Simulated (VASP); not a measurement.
Runs of VASP 6.6.1 on TePtS. The cell holds a slab with vacuum, 3 atoms: a = 3.862 Å, b = 3.862 Å, c = 30.576 Å, α = 90.00°, β = 90.00°, γ = 120.00°. 

| level | k mesh | grid for exact exchange (PRECFOCK) | screening parameter | gap on the mesh (eV) | largest force (eV/Å) |
| --- | --- | --- | --- | --- | --- |
| PBE | 6 × 6 × 1 | - | - | 0.28 | 0.32 |
| r2SCAN | 6 × 6 × 1 | - | - | 0.43 | (b) |
| HSE06 | 6 × 6 × 1 | Normal | 0.2079 1/Å | 0.84 | (c) |
| PBE | 12 × 12 × 1 | - | - | 0.25 | (a) |

Alike in all rows: task single point; potentials or basis VASP PAW PBE potentials, release 64 (Pt, S, Te); no spin polarisation; cell as given; cutoff (eV) 520; smearing gaussian 0.01 eV.

Q: Estimate the missing entries.

A: (a) 0.33; (b) 0.03; (c) 0.48.

Caveats: spin-orbit coupling is left out, which moves the levels of the heavy elements; the PAW data sets were made with another functional, which shifts forces and pressure a little (some runs).

A k mesh can miss the band edges, and the runs leave out spin-orbit coupling on Pt, Te.

Run times: 4 timed runs behind this (inputs of 3 atoms) needed 60 s to 6.3 min of wall time each, on one MPI rank of AMD EPYC 7R13 (Zen 3) or AMD EPYC 9R45 (Zen 5), plus one NVIDIA H100 GPU for one of the runs. The hosts and some GPUs were shared with other jobs, which can slow a run.
